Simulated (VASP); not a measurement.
Input of a VASP 6.6.1 run:

Contents of INCAR:

```
PREC     = Accurate       # precision mode
ENCUT    = 500            # plane-wave cutoff, eV
EDIFF    = 1E-6           # SCF threshold, eV
ISMEAR   = -1             # smearing method
SIGMA    = 0.02           # smearing width, eV
LREAL    = F              # projectors in reciprocal space
LASPH    = T              # aspherical terms in the spheres
NELM     = 120            # most SCF steps
ALGO     = Normal         # electronic algorithm
ISIF     = 2              # what is computed and relaxed
LWAVE    = F              # write WAVECAR
LCHARG   = F              # write CHGCAR
GGA      = PE             # functional
NBANDS   = 46             # bands
GGA_COMPAT= F
```

File KPOINTS:

```
regular mesh
0
Gamma
  6 6 6
```

Contents of POSCAR:

```
In2SbAs
1.0
   -3.1690439222      3.1690439222      6.3152305214
    3.1690439222     -3.1690439222      6.3152305214
    3.1690439222      3.1690439222     -6.3152305214
As In Sb
2 4 2
Direct
    0.0000000000      0.0000000000      0.0000000000
    0.2500000000      0.7500000000      0.5000000000
    0.6250000000      0.6476029922      0.5226029922
    0.8976029922      0.3750000000      0.0226029922
    0.1250000000      0.1023970078      0.4773970078
    0.3523970078      0.8750000000     -0.0226029922
    0.5000000000      0.5000000000      0.0000000000
    0.7500000000      0.2500000000      0.5000000000
```

Potentials or basis: VASP PAW PBE potentials, release 64 (As, In_d, Sb).

Run with:

```sh
$ cat potpaw_PBE.64/As/POTCAR potpaw_PBE.64/In_d/POTCAR potpaw_PBE.64/Sb/POTCAR > POTCAR
$ mpirun -np 1 vasp_std > vasp.out
```

Task: What does it give for the largest force?

Result: 0.013 eV/Å.

Task: Estimate the pressure.

Result: 1.7 GPa.

Forces on the atoms (eV/Å):
```
As   0.000  0.000  0.000
As   0.000  0.000  0.000
In  -0.013  0.000  0.000
In   0.000 -0.013  0.000
In   0.013  0.000  0.000
In   0.000  0.013  0.000
Sb   0.000  0.000  0.000
Sb   0.000  0.000  0.000
```

The PBE single point behind this (8 atoms in its input) took 10 min of wall time on one MPI rank of virtual AMD Turin. The host was shared with other jobs.
